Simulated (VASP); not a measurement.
# CrO2 (P4_2/mnm) in VASP: single point with PBE

Aim: the single point of CrO2 with PBE.

Program: VASP 6.6.1. These are calculated values, not measurements. Logs are shortened: lines on timing, memory, paths and dates and some standing lists are left out, and cuts for length are marked.

## Step 1: The cell of the first run

The structure is tetragonal, space group P4_2/mnm (No. 136). The conventional cell has a = 4.444 Å, b = 4.444 Å, c = 2.922 Å, α = 90.00°, β = 90.00°, γ = 90.00°. Within 2.5 Å of Cr (site symmetry mmm) lie 6 O at 1.91 Å. O (site symmetry m2m) has 3 Cr at 1.91 Å and 1 O at 2.47 Å within 2.5 Å.

## Step 2: Single point, PBE

Contents of INCAR:

```
SYSTEM = CrO2
PREC     = Accurate       ! precision mode
ENCUT    = 520            ! plane-wave cutoff, eV
EDIFF    = 1E-6           ! SCF threshold, eV
ISMEAR   = 0              ! smearing method
SIGMA    = 0.05           ! smearing width, eV
LREAL    = .FALSE.        ! projectors in reciprocal space
LASPH    = .TRUE.         ! aspherical terms in the spheres
NELM     = 60             ! most SCF steps
ALGO     = Normal         ! electronic algorithm
ISIF     = 2              ! what is computed and relaxed
LWAVE    = .FALSE.        ! write WAVECAR
LCHARG   = .FALSE.        ! write CHGCAR
GGA      = PE             ! functional
NBANDS   = 33             ! bands
```

Contents of KPOINTS:

```
regular mesh
0
G
  6 6 10
  0 0 0
```

Contents of POSCAR:

```
CrO2
1.0
    4.4439090576      0.0000000000      0.0000000000
    0.0000000000      4.4439090576      0.0000000000
    0.0000000000      0.0000000000      2.9217460561
Cr O
2 4
Direct
    0.0000000000      0.0000000000      0.0000000000
    0.5000000000      0.5000000000      0.5000000000
    0.3036626104      0.3036626104      0.0000000000
    0.1963373896      0.8036626104      0.5000000000
    0.6963373896      0.6963373896      0.0000000000
    0.8036626104      0.1963373896      0.5000000000
```

Potentials or basis: VASP PAW PBE potentials, release 64 (Cr_pv, O).

The run is started by

```sh
$ cat potpaw_PBE.64/Cr_pv/POTCAR potpaw_PBE.64/O/POTCAR > POTCAR
$ mpirun -np 1 vasp_std > vasp.out
```

OUTCAR:

```text
SYSTEM = CrO2
   PREC = Accurate
   ENCUT = 520
   EDIFF = 1E-6
   ISMEAR = 0
   LREAL = .FALSE.
   LASPH = .TRUE.
   NELM = 60
   ISIF = 2
   GGA = PE

 ion  position               nearest neighbor table
   1  0.000  0.000  0.000-   3 1.91   5 1.91   4 1.91   6 1.91   4 1.91   6 1.91
   2  0.500  0.500  0.500-   4 1.91   6 1.91   5 1.91   3 1.91   3 1.91   5 1.91
   3  0.304  0.304  0.000-   1 1.91   2 1.91   2 1.91
   4  0.196  0.804  0.500-   2 1.91   1 1.91   1 1.91
   5  0.696  0.696  0.000-   1 1.91   2 1.91   2 1.91
   6  0.804  0.196  0.500-   2 1.91   1 1.91   1 1.91

  LATTYP: Found a simple tetragonal cell.
 ALAT       =     4.4439090576
 C/A-ratio  =     0.6574720630

  Lattice vectors:

 A1 = (   4.4439090576,   0.0000000000,   0.0000000000)
 A2 = (   0.0000000000,   4.4439090576,   0.0000000000)
 A3 = (   0.0000000000,   0.0000000000,   2.9217460561)

Analysis of symmetry for initial positions (statically):
=====================================================================
 Subroutine PRICEL returns:
 Original cell was already a primitive cell.

 Routine SETGRP: Setting up the symmetry group for a
 simple tetragonal supercell.

 Subroutine GETGRP returns: Found 16 space group operations
 (whereof  8 operations were pure point group operations)
 out of a pool of 16 trial point group operations.

The static configuration has the point symmetry D_2h.
 The point group associated with its full space group is D_4h.

Analysis of symmetry for dynamics (positions and initial velocities):
=====================================================================
 Subroutine PRICEL returns:
 Original cell was already a primitive cell.

 Routine SETGRP: Setting up the symmetry group for a
 simple tetragonal supercell.

 Subroutine GETGRP returns: Found 16 space group operations
 (whereof  8 operations were pure point group operations)
 out of a pool of 16 trial point group operations.

The dynamic configuration has the point symmetry D_2h.
 The point group associated with its full space group is D_4h.

 Subroutine INISYM returns: Found 16 space group operations
 (whereof  8 operations are pure point group operations),
 and found     1 'primitive' translations

----------------------------------------------------------------------------------------

                                     Primitive cell
[... 95 lines left out ...]
   LSORBIT =      F    spin-orbit coupling
   LASPH  =      T    aspherical Exc in radial PAW
   ENCUT  =  520.0 eV  38.22 Ry    6.18 a.u.   8.26  8.26  5.43*2*pi/ulx,y,z
   NELM   =     60;   NELMIN=  2; NELMDL= -5     # of ELM steps
   EDIFF  = 0.1E-05   stopping-criterion for ELM
   LREAL  =      F    real-space projection
   EDIFFG = 0.1E-04   stopping-criterion for IOM
   NSW    =      0    number of steps for IOM
   IBRION =     -1    ionic relax: 0-MD 1-quasi-New 2-CG
   NFREE  =      0    steps in history (QN), initial steepest desc. (CG)
   ISIF   =      2    stress and relaxation
   ISYM   =      2    0-nonsym 1-usesym 2-fastsym
   POTIM  = 0.5000    time-step for ionic-motion
   TEBEG  =    0.0;   TEEND  =   0.0 temperature during run
   PSTRESS=    0.0 pullay stress
   NELECT =      48.0000    total number of electrons
   NUPDOWN=      -1.0000    fix difference up-down
   EMIN   =  10.00;   EMAX   =-10.00  energy-range for DOS
   EFERMI =   0.00;   METHOD = LEGACY
   ISMEAR =     0;   SIGMA  =   0.05  broadening in eV -4-tet -1-fermi 0-gaus
   EFERMI_NEDOS =   21; number of points for ismear=-14 and -15
   IALGO  =     38    algorithm
   IMIX   =      4    mixing-type and parameters
     AMIX     =   0.40;   BMIX     =  1.00
     AMIX_MAG =   1.60;   BMIX_MAG =  1.00
  volume/ion in A,a.u.               =       9.62        64.90
  Fermi-wavevector in a.u.,A,eV,Ry     =   1.539682  2.909577 32.254244  2.370620
  Thomas-Fermi vector in A             =   2.645875
   LORBIT       =      0    0 simple, 1 ext, 2 COOP (PROOUT), +10 PAW based schemes
   GGA     = PE    functional components
   LHFCALC =     F    Hartree Fock is set to
   AEXX    =    0.0000 exact exchange contribution
   IVDW    =     0    specifies the selected vdW correction
   LEPSILON=     F    determine dielectric tensor
   LRPA    =     F    only Hartree local field effects (RPA)
 non-spin polarized calculation
 Gauss-broadening in eV      SIGMA  =   0.05
  energy-cutoff  :      520.00
  volume of cell :       57.70
 maximum number of plane-waves:      1576
 NGX is ok and might be reduce to    36
   NGX = 17   NGY = 17   NGZ = 11

 number of electron      48.0000004 magnetization

 Free energy of the ion-electron system (eV)
  ---------------------------------------------------
  ext. energy  EPLUGINS =         0.00000000
  ---------------------------------------------------
  free energy    TOTEN  =       -49.06595791 eV

  energy without entropy =      -49.05697128  energy(sigma->0) =      -49.06146459

 E-fermi :   5.7933     XC(G=0): -11.8744

 val. band max:        5.7927756839   @ k =   0.1667   0.1667   0.4000
 cond. band min:       5.7946319344   @ k =   0.3333   0.1667   0.1000
 fundamental gap:      0.0018562505
 Fermi energy:         5.7932951529

 k-point     1 :       0.0000    0.0000    0.0000
  band No.  band energies     occupation
      1     -38.4004      2.00000
      2     -38.3864      2.00000
      3     -38.3336      2.00000
      4     -38.3336      2.00000
      5     -38.2808      2.00000
      6     -38.2808      2.00000
[... 853 lines left out ...]
     32       9.5879      0.00000
     33      11.6182      0.00000

 [... further k-points ...]
[... 5 lines left out ...]
  --------------------------------------------------------------------------------------
  -------------------------------------------------------------------------------------
  Total        0.0515537      0.0515537     -7.2759711      0.0000000      0.0000000      0.0000000
  in kB        1.4315203      1.4315203   -202.0359960      0.0000000      0.0000000      0.0000000
  external PRESSURE =     -66.3909851 kB  Pullay stress =       0.0000000 kB

 VOLUME and BASIS-vectors are now :
 -----------------------------------------------------------------------------
  energy-cutoff  :      520.00
  volume of cell :       57.70
      direct lattice vectors                 reciprocal lattice vectors
     4.443909058  0.000000000  0.000000000     0.225027107  0.000000000  0.000000000
     0.000000000  4.443909058  0.000000000     0.000000000  0.225027107  0.000000000
     0.000000000  0.000000000  2.921746056     0.000000000  0.000000000  0.342261093

 POSITION                                       TOTAL-FORCE (eV/Angst)
 -----------------------------------------------------------------------------------
      0.00000      0.00000      0.00000         0.000000     -0.000000      0.000000
      2.22195      2.22195      1.46087         0.000000     -0.000000      0.000000
      1.34945      1.34945      0.00000        -0.389847     -0.389847     -0.000000
      0.87251      3.57140      1.46087         0.389847     -0.389847     -0.000000
      3.09446      3.09446      0.00000         0.389847      0.389847      0.000000
      3.57140      0.87251      1.46087        -0.389847      0.389847      0.000000
 -----------------------------------------------------------------------------------
    total drift:                                0.000000      0.000000     -0.000000

  FREE ENERGIE OF THE ION-ELECTRON SYSTEM (eV)
  ---------------------------------------------------
  free  energy   TOTEN  =       -49.0659579130 eV

  energy  without entropy=      -49.0569712751  energy(sigma->0) =      -49.06146459
```

OSZICAR:

```text
N       E                     dE             d eps       ncg     rms          rms(c)
DAV:   1     0.596163660307E+03    0.59616E+03   -0.26408E+04  3960   0.164E+03
DAV:   2    -0.137853660913E+02   -0.60995E+03   -0.55678E+03  4468   0.485E+02
DAV:   3    -0.648342943873E+02   -0.51049E+02   -0.49977E+02  4094   0.154E+02
DAV:   4    -0.658997676821E+02   -0.10655E+01   -0.10585E+01  4579   0.221E+01
DAV:   5    -0.659303534205E+02   -0.30586E-01   -0.30570E-01  5104   0.337E+00    0.388E+01
DAV:   6    -0.622385342911E+02    0.36918E+01   -0.89675E+01  4548   0.960E+01    0.467E+01
DAV:   7    -0.522926015964E+02    0.99459E+01   -0.49356E+01  4325   0.103E+02    0.167E+01
DAV:   8    -0.496483670388E+02    0.26442E+01   -0.67619E+00  4277   0.231E+01    0.640E+00
DAV:   9    -0.490894217513E+02    0.55895E+00   -0.85865E-01  5035   0.872E+00    0.199E+00
DAV:  10    -0.490765031223E+02    0.12919E-01   -0.11312E-01  4837   0.231E+00    0.129E+00
DAV:  11    -0.490898710286E+02   -0.13368E-01   -0.76624E-02  4105   0.392E+00    0.142E+00
DAV:  12    -0.490657201259E+02    0.24151E-01   -0.26282E-02  4466   0.242E+00    0.220E-01
DAV:  13    -0.490661637098E+02   -0.44358E-03   -0.41907E-03  4368   0.406E-01    0.174E-01
DAV:  14    -0.490661007443E+02    0.62966E-04   -0.22447E-04  5445   0.912E-02    0.122E-01
DAV:  15    -0.490659779370E+02    0.12281E-03   -0.18179E-04  4580   0.901E-02    0.503E-02
DAV:  16    -0.490659567428E+02    0.21194E-04   -0.58121E-05  5442   0.658E-02    0.104E-02
DAV:  17    -0.490659577827E+02   -0.10399E-05   -0.54683E-06  3536   0.219E-02    0.117E-02
DAV:  18    -0.490659579130E+02   -0.13027E-06   -0.14758E-06  2087   0.724E-03
   1 F= -.49065958E+02 E0= -.49061465E+02  d E =-.898664E-02
```

stdout:

```text
POSCAR found type information on POSCAR CrO
 POSCAR found :  2 types and       6 ions
 scaLAPACK will be used
 LDA part: xc-table for (Slater+PW92), standard interpolation
 POSCAR, INCAR and KPOINTS ok, starting setup
 FFT: planning ... GRIDC
 FFT: planning ... GRID_SOFT
 FFT: planning ... GRID
 WAVECAR not read
 entering main loop
```

Wall time 3.8 min (1 thread of AMD EPYC 7R13, shared host); peak memory 0.2 GiB.

What came out:

| Item | Value |
| --- | --- |
| Free energy | -49.0660 eV |
| Pressure | -6.6 GPa |
| Largest force | 0.551 eV/Å |
| Band gap on the k mesh | zero (bands 24 and 25 overlap by 0.58 eV) |

Forces on the atoms (eV/Å):
```
Cr   0.000  0.000  0.000
Cr   0.000  0.000  0.000
O   -0.390 -0.390  0.000
O    0.390 -0.390  0.000
O    0.390  0.390  0.000
O   -0.390  0.390  0.000
```

Stress tensor (GPa, compression positive):
```
  0.14   0.00   0.00
  0.00   0.14   0.00
  0.00   0.00 -20.20
```

Caveat: the stress differs along the axes, from -20 to 0 GPa; the run has no spin polarisation; semilocal functionals often make such compounds metallic where correlation or magnetic order opens a gap, which also shifts bond lengths. Spin polarisation is off, so any magnetic state and its effect on volume and gap are missing.
